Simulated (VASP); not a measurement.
A run of VASP 6.6.1:

The input INCAR:

```
SYSTEM = AgCl
  ALGO = Normal
  EDIFF = 1E-6
  ENCUT = 520
  GGA = PS
  ISIF = 2
  ISMEAR = 0
  LASPH = .True.
  LCHARG = .True.
  LELF = .True.
  LREAL = .False.
  LVHAR = .True.
  LWAVE = .False.
  NBANDS = 26
  NELM = 100
  PREC = Accurate
  SIGMA = 0.02
```

Contents of KPOINTS:

```
k-points
0
Gamma
  8 8 6
  0 0 0
```

File POSCAR:

```
AgCl
1.0
    3.7769900286      0.0000000000     -0.0392687900
    0.0000000000      3.8366403362      0.0000000000
   -0.5839180036      0.0000000000      5.4292999752
Ag Cl
2 2
Direct
    0.2660312080      0.2500000000      0.2154478289
    0.7339687920      0.7500000000      0.7845521711
    0.6973609095      0.7500000000      0.2861561023
    0.3026390905      0.2500000000      0.7138438977
```

Potentials or basis: VASP PAW PBE potentials, release 64 (Ag, Cl).

Launch:

```sh
$ cat potpaw_PBE.64/Ag/POTCAR potpaw_PBE.64/Cl/POTCAR > POTCAR
$ mpirun -np 1 vasp_std > vasp.out
```

Hardware: 1 thread of Intel(R) Xeon(R) 6975P-C (Granite Rapids), with other jobs on the host.

How long does it take, and how much memory?

It took 92 s on 1 thread of Intel(R) Xeon(R) 6975P-C (Granite Rapids) (shared host), peak memory 0.33 GiB. Counts: scf iterations 13, k points 130.
